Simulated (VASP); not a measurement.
# Ni (Fm-3m) in VASP: single point with LDA

Aim: the single point of Ni with LDA.

Everything below comes from runs of VASP 6.6.1. Logs are shortened: lines on timing, memory, paths and dates and some standing lists are left out, and cuts for length are marked.

### Step 1. The cell of the first run

It takes space group Fm-3m (No. 225, cubic). The conventional cell has a = 3.424 Å, b = 3.424 Å, c = 3.424 Å, α = 90.00°, β = 90.00°, γ = 90.00°. Ni (site symmetry m-3m) has 12 Ni at 2.42 Å within 3.2 Å.

### Step 2. Single point, LDA, collinear spin, ferromagnetic start

INCAR reads:

```
  PREC = Accurate
  ENCUT = 600
  EDIFF = 1E-6
  ISMEAR = 0
  SIGMA = 0.1
  LREAL = False
  LASPH = True
  NELM = 200
  ALGO = Normal
  ISIF = 2
  LWAVE = False
  LCHARG = False
  ISPIN = 2
  MAGMOM = 0.78
  LORBIT = 11
  LMAXMIX = 4
  GGA = CA
  NBANDS = 15
  GGA_COMPAT = False
```

KPOINTS reads:

```
regular mesh
0
Gamma
  20 20 20
```

POSCAR reads:

```
Ni
1.0
    0.0000000000      1.7121890659      1.7121890659
    1.7121890659      0.0000000000      1.7121890659
    1.7121890659      1.7121890659      0.0000000000
Ni
1
Direct
    0.0000000000      0.0000000000      0.0000000000
```

Potentials or basis: VASP PAW LDA potentials, release 64 (Ni).

Started as:

```bash
> cat potpaw_LDA.64/Ni/POTCAR > POTCAR
> mpirun -np 1 vasp_std > vasp.out
```

OUTCAR:

```text
PREC = Accurate
   ENCUT = 600
   EDIFF = 1E-6
   ISMEAR = 0
   LREAL = False
   LASPH = True
   NELM = 200
   ISIF = 2
   ISPIN = 2
   LORBIT = 11
   GGA = CA

 ion  position               nearest neighbor table
   1  0.000  0.000  0.000-

  LATTYP: Found a face centered cubic cell.
 ALAT       =     3.4243781318

  Lattice vectors:

 A1 = (   0.0000000000,   1.7121890659,   1.7121890659)
 A2 = (   1.7121890659,   0.0000000000,   1.7121890659)
 A3 = (   1.7121890659,   1.7121890659,   0.0000000000)

Analysis of symmetry for initial positions (statically):
=====================================================================
 Subroutine PRICEL returns:
 Original cell was already a primitive cell.

 Routine SETGRP: Setting up the symmetry group for a
 face centered cubic supercell.

 Subroutine GETGRP returns: Found 48 space group operations
 (whereof 48 operations were pure point group operations)
 out of a pool of 48 trial point group operations.

The static configuration has the point symmetry O_h .

Analysis of symmetry for dynamics (positions and initial velocities):
=====================================================================
 Subroutine PRICEL returns:
 Original cell was already a primitive cell.

 Routine SETGRP: Setting up the symmetry group for a
 face centered cubic supercell.

 Subroutine GETGRP returns: Found 48 space group operations
 (whereof 48 operations were pure point group operations)
 out of a pool of 48 trial point group operations.

The dynamic configuration has the point symmetry O_h .

Analysis of structural, dynamic, and magnetic symmetry:
=====================================================================
 Subroutine PRICEL returns:
 Original cell was already a primitive cell.

 Routine SETGRP: Setting up the symmetry group for a
 face centered cubic supercell.

 Subroutine GETGRP returns: Found 48 space group operations
 (whereof 48 operations were pure point group operations)
 out of a pool of 48 trial point group operations.

The overall configuration has the point symmetry O_h .

 Subroutine INISYM returns: Found 48 space group operations
 (whereof 48 operations are pure point group operations),
 and found     1 'primitive' translations

----------------------------------------------------------------------------------------

                                     Primitive cell

  volume of cell :      10.0389

  direct lattice vectors                    reciprocal lattice vectors
     0.000000000  1.712189066  1.712189066    -0.292023825  0.292023825  0.292023825
     1.712189066  0.000000000  1.712189066     0.292023825 -0.292023825  0.292023825
     1.712189066  1.712189066  0.000000000     0.292023825  0.292023825 -0.292023825

  length of vectors
     2.421400998  2.421400998  2.421400998     0.505800102  0.505800102  0.505800102

  position of ions in fractional coordinates (direct lattice)
     0.000000000  0.000000000  0.000000000

  ion indices of the primitive-cell ions
   primitive index   ion index
                 1           1

----------------------------------------------------------------------------------------

 KPOINTS: regular mesh

Automatic generation of k-mesh.
 Grid dimensions read from file:
 generate k-points for:   20   20   20

 Generating k-lattice:

  Cartesian coordinates                     Fractional coordinates (reciprocal lattice)
    -0.014601191  0.014601191  0.014601191     0.050000000  0.000000000  0.000000000
     0.014601191 -0.014601191  0.014601191     0.000000000  0.050000000  0.000000000
     0.014601191  0.014601191 -0.014601191     0.000000000  0.000000000  0.050000000

  Length of vectors
     0.025290005  0.025290005  0.025290005

  Shift w.r.t. Gamma in fractional coordinates (k-lattice)
     0.000000000  0.000000000  0.000000000

 Subroutine IBZKPT returns following result:
 ===========================================

 Found    256 irreducible k-points:

 Following reciprocal coordinates:
            Coordinates               Weight
  0.000000  0.000000  0.000000      1.000000
  0.050000  0.000000  0.000000      8.000000
  0.100000  0.000000  0.000000      8.000000
  0.150000  0.000000  0.000000      8.000000
  0.200000  0.000000  0.000000      8.000000
  0.250000  0.000000  0.000000      8.000000
[... 16 lines left out ...]
 -0.400000  0.050000  0.000000     24.000000
 -0.350000  0.050000  0.000000     24.000000
 [... further k-points ...]
   k-points           NKPTS =    256   k-points in BZ     NKDIM =    256   number of bands    NBANDS=     15
   number of dos      NEDOS =    301   number of ions     NIONS =      1
   total plane-waves  NPLWV =   8000
   dimension x,y,z NGX =    20 NGY =   20 NGZ =   20
   dimension x,y,z NGXF=    40 NGYF=   40 NGZF=   40
   ions per type =               1
   NGX,Y,Z   is equivalent  to a cutoff of  13.73, 13.73, 13.73 a.u.
   NGXF,Y,Z  is equivalent  to a cutoff of  27.46, 27.46, 27.46 a.u.
 SYSTEM =  unknown system
   PREC   = accura    normal or accurate (medium, high low for compatibility)
   ISTART =      0    job   : 0-new  1-cont  2-samecut
   ICHARG =      2    charge: 1-file 2-atom 10-const
   ISPIN  =      2    spin polarized calculation?
   LNONCOLLINEAR =      F non collinear calculations
   LSORBIT =      F    spin-orbit coupling
   LASPH  =      T    aspherical Exc in radial PAW
   ENCUT  =  600.0 eV  44.10 Ry    6.64 a.u.   4.84  4.84  4.84*2*pi/ulx,y,z
   NELM   =    200;   NELMIN=  2; NELMDL= -5     # of ELM steps
   EDIFF  = 0.1E-05   stopping-criterion for ELM
   LREAL  =      F    real-space projection
   EDIFFG = 0.1E-04   stopping-criterion for IOM
   NSW    =      0    number of steps for IOM
   IBRION =     -1    ionic relax: 0-MD 1-quasi-New 2-CG
   NFREE  =      0    steps in history (QN), initial steepest desc. (CG)
   ISIF   =      2    stress and relaxation
   ISYM   =      2    0-nonsym 1-usesym 2-fastsym
   POTIM  = 0.5000    time-step for ionic-motion
   TEBEG  =    0.0;   TEEND  =   0.0 temperature during run
   PSTRESS=    0.0 pullay stress
   NELECT =      10.0000    total number of electrons
   NUPDOWN=      -1.0000    fix difference up-down
   EMIN   =  10.00;   EMAX   =-10.00  energy-range for DOS
   EFERMI =   0.00;   METHOD = LEGACY
   ISMEAR =     0;   SIGMA  =   0.10  broadening in eV -4-tet -1-fermi 0-gaus
   EFERMI_NEDOS =   21; number of points for ismear=-14 and -15
   IALGO  =     38    algorithm
   IMIX   =      4    mixing-type and parameters
     AMIX     =   0.40;   BMIX     =  1.00
     AMIX_MAG =   1.60;   BMIX_MAG =  1.00
  volume/ion in A,a.u.               =      10.04        67.75
  Fermi-wavevector in a.u.,A,eV,Ry     =   1.634983  3.089669 36.370656  2.673168
  Thomas-Fermi vector in A             =   2.726531
   LORBIT       =     11    0 simple, 1 ext, 2 COOP (PROOUT), +10 PAW based schemes
   GGA     = CA    functional components
   LHFCALC =     F    Hartree Fock is set to
   AEXX    =    0.0000 exact exchange contribution
   IVDW    =     0    specifies the selected vdW correction
   LEPSILON=     F    determine dielectric tensor
   LRPA    =     F    only Hartree local field effects (RPA)
 spin polarized calculation
 Gauss-broadening in eV      SIGMA  =   0.10
  energy-cutoff  :      600.00
  volume of cell :       10.04
 maximum number of plane-waves:       344
   NGX =  9   NGY =  9   NGZ =  9

 number of electron      10.0000000 magnetization       0.7800000

 number of electron       9.9999993 magnetization       0.5997323

 Free energy of the ion-electron system (eV)
  ---------------------------------------------------
  ext. energy  EPLUGINS =         0.00000000
  ---------------------------------------------------
  free energy    TOTEN  =        -6.58293353 eV

  energy without entropy =       -6.57428745  energy(sigma->0) =       -6.57861049

 E-fermi :  10.2211     XC(G=0): -14.0962

 val. band max:       10.2185646042   @ k =   0.4500   0.1500   0.0500
 cond. band min:      10.2240383156   @ k =   0.5000   0.3500   0.1000
 fundamental gap:      0.0054737113
 Fermi energy:        10.2210705637

 spin component 1

 k-point     1 :       0.0000    0.0000    0.0000
  band No.  band energies     occupation
      1       0.6663      1.00000
      2       7.6542      1.00000
      3       7.6542      1.00000
      4       7.6542      1.00000
      5       8.9478      1.00000
      6       8.9478      1.00000
      7      34.6749      0.00000
      8      39.0736      0.00000
      9      39.0736      0.00000
     10      39.0736      0.00000
     11      42.3344      0.00000
     12      42.3344      0.00000
     13      42.3344      0.00000
     14      45.3029      0.00000
     15      52.2409      0.00000

 k-point     2 :       0.0500    0.0000    0.0000
  band No.  band energies     occupation
      1       0.7704      1.00000
      2       7.6246      1.00000
      3       7.6793      1.00000
      4       7.6793      1.00000
      5       8.9366      1.00000
      6       8.9366      1.00000
      7      34.4282      0.00000
      8      37.6711      0.00000
      9      38.8526      0.00000
     10      38.8526      0.00000
     11      42.6647      0.00000
     12      42.6647      0.00000
     13      43.1679      0.00000
     14      46.1456      0.00000
     15      51.1486      0.00000
[... 365 lines left out ...]
      3       7.7226      1.00000
      4       8.5556      1.00000
      5       9.5453      1.00000
      6      10.0612      0.98811
      7      18.1606      0.00000
      8      32.6982      0.00000
      9      35.1517      0.00000
     10      36.6646      0.00000
     11      39.4981      0.00000
     12      40.9345      0.00000
     13      46.3250      0.00000
     14      55.0161      0.00000
     15      55.1977      0.00000

 k-point    24 :      -0.3500    0.0500    0.0000
  band No.  band energies     occupation
      1       4.6395      1.00000
      2       7.7236      1.00000
      3       7.7849      1.00000
      4       7.9008      1.00000
      5       9.3555      1.00000
      6       9.7432      1.00000
      7      20.0723      0.00000
      8      32.8314      0.00000
      9      35.4012      0.00000
     10      37.5555      0.00000
     11      39.5036      0.00000
     12      41.4129      0.00000
     13      46.0069      0.00000
     14      52.9179      0.00000
     15      54.0039      0.00000

 [... further k-points ...]

 spin component 2

 k-point     1 :       0.0000    0.0000    0.0000
  band No.  band energies     occupation
      1       0.7142      1.00000
      2       8.2667      1.00000
      3       8.2667      1.00000
      4       8.2667      1.00000
      5       9.5140      1.00000
      6       9.5140      1.00000
      7      34.6655      0.00000
      8      39.1229      0.00000
      9      39.1229      0.00000
     10      39.1229      0.00000
     11      42.5076      0.00000
     12      42.5076      0.00000
     13      42.5076      0.00000
     14      45.2864      0.00000
     15      52.4341      0.00000

 k-point     2 :       0.0500    0.0000    0.0000
  band No.  band energies     occupation
      1       0.8184      1.00000
      2       8.2345      1.00000
      3       8.2926      1.00000
      4       8.2926      1.00000
      5       9.5022      1.00000
      6       9.5022      1.00000
      7      34.4388      0.00000
      8      37.7354      0.00000
      9      38.9183      0.00000
     10      38.9183      0.00000
     11      42.8194      0.00000
     12      42.8194      0.00000
     13      43.2822      0.00000
     14      46.1558      0.00000
     15      51.3317      0.00000
[... 365 lines left out ...]
      3       8.2773      1.00000
      4       8.8214      1.00000
      5      10.1894      0.67314
      6      10.6127      0.00000
      7      18.4735      0.00000
      8      32.7319      0.00000
      9      35.2474      0.00000
     10      36.7916      0.00000
     11      39.6313      0.00000
     12      41.0488      0.00000
     13      46.4993      0.00000
     14      55.3235      0.00000
     15      55.9609      0.00000

 k-point    24 :      -0.3500    0.0500    0.0000
  band No.  band energies     occupation
      1       4.8756      1.00000
      2       8.2217      1.00000
      3       8.2925      1.00000
      4       8.3456      1.00000
      5       9.9882      0.99951
      6      10.3513      0.03272
      7      20.3367      0.00000
      8      32.8837      0.00000
      9      35.4851      0.00000
     10      37.6910      0.00000
     11      39.6294      0.00000
     12      41.5202      0.00000
     13      46.1446      0.00000
     14      53.0459      0.00000
     15      54.5898      0.00000

 [... further k-points ...]

------------------------ aborting loop because EDIFF is reached ----------------------------------------

  FORCE on cell =-STRESS in cart. coord.  units (eV):
  Direction    XX          YY          ZZ          XY          YZ          ZX
  --------------------------------------------------------------------------------------
  -------------------------------------------------------------------------------------
  Total       -0.0214677     -0.0214677     -0.0214677      0.0000000      0.0000000      0.0000000
  in kB       -3.4261866     -3.4261866     -3.4261866      0.0000000      0.0000000      0.0000000
  external PRESSURE =      -3.4261866 kB  Pullay stress =       0.0000000 kB

 VOLUME and BASIS-vectors are now :
 -----------------------------------------------------------------------------
  energy-cutoff  :      600.00
  volume of cell :       10.04
      direct lattice vectors                 reciprocal lattice vectors
     0.000000000  1.712189066  1.712189066    -0.292023825  0.292023825  0.292023825
     1.712189066  0.000000000  1.712189066     0.292023825 -0.292023825  0.292023825
     1.712189066  1.712189066  0.000000000     0.292023825  0.292023825 -0.292023825

 POSITION                                       TOTAL-FORCE (eV/Angst)
 -----------------------------------------------------------------------------------
      0.00000      0.00000      0.00000         0.000000      0.000000      0.000000
 -----------------------------------------------------------------------------------
    total drift:                                0.000000      0.000000      0.000000

  FREE ENERGIE OF THE ION-ELECTRON SYSTEM (eV)
  ---------------------------------------------------
  free  energy   TOTEN  =        -6.5829335278 eV

  energy  without entropy=       -6.5742874530  energy(sigma->0) =       -6.57861049

 total charge

# of ion       s       p       d       tot
------------------------------------------
    1        0.535   0.572   8.366   9.474

 magnetization (x)

# of ion       s       p       d       tot
------------------------------------------
    1       -0.005  -0.019   0.623   0.600
```

It took 56 s on 1 thread of Intel Xeon 8481C, shared host; peak memory 0.18 GiB.

What came out:

- Free energy: -6.5829 eV
- Pressure: -0.3 GPa
- Net moment: 0.60 μB per cell
- Site moments: Ni +0.60 μB
- Valence electrons inside the program's atomic spheres: Ni 9.47

Levels at points of the mesh, in eV from the Fermi level:
Spin up:
```csv
k point,band 2,band 3,band 4,band 5,band 6,band 7,band 8,band 9
"(0.00, 0.00, 0.00)",-2.57,-2.57,-2.57,-1.27,-1.27,24.45,28.85,28.85
"(0.50, 0.00, 0.00)",-2.58,-2.58,-0.49,-0.49,-0.40,6.32,22.94,25.99
"(0.50, 0.50, 0.00)",-4.58,-0.46,-0.32,-0.32,2.51,10.02,15.54,15.54
```
Spin down:
```tsv
k point	band 1	band 2	band 3	band 4	band 5	band 6	band 7	band 8	band 9	band 10
(0.00, 0.00, 0.00)	-9.51	-1.95	-1.95	-1.95	-0.71	-0.71	24.44	28.90	28.90	28.90
(0.50, 0.00, 0.00)	-4.87	-2.03	-2.03	-0.37	0.16	0.16	6.70	22.92	26.11	26.11
(0.50, 0.50, 0.00)	-4.77	-4.07	0.13	0.39	0.39	2.56	10.31	15.61	15.61	21.10
```
